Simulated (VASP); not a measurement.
Here is a VASP 6.6.1 calculation.

INCAR

```
PREC = Accurate
ENCUT = 500
EDIFF = 1E-6
ISMEAR = 0
SIGMA = 0.05
LREAL = False
LASPH = True
NELM = 120
ALGO = Normal
ISIF = 2
LWAVE = False
LCHARG = False
GGA = PE
NBANDS = 10
GGA_COMPAT = False
```

The input KPOINTS:

```
regular mesh
0
Gamma
  16 16 16
```

POSCAR

```
Na
1.0
   -1.9485612423      1.9485612423      1.9485612423
    1.9485612423     -1.9485612423      1.9485612423
    1.9485612423      1.9485612423     -1.9485612423
Na
1
Direct
    0.0000000000      0.0000000000      0.0000000000
```

Potentials or basis: VASP PAW PBE potentials, release 64 (Na_pv).

Launch:

```console
$ cat potpaw_PBE.64/Na_pv/POTCAR > POTCAR
$ mpirun -np 1 vasp_std > vasp.out
```

Estimate the pressure.

2.5 GPa.

Estimate the band gap on the k mesh.

zero (an odd number of electrons rules out a gap without spin polarisation).

Time and hardware: the PBE single point behind this took 27 s of wall time on one MPI rank of Intel Xeon (Emerald Rapids). The host was shared with other jobs, which can slow a run.
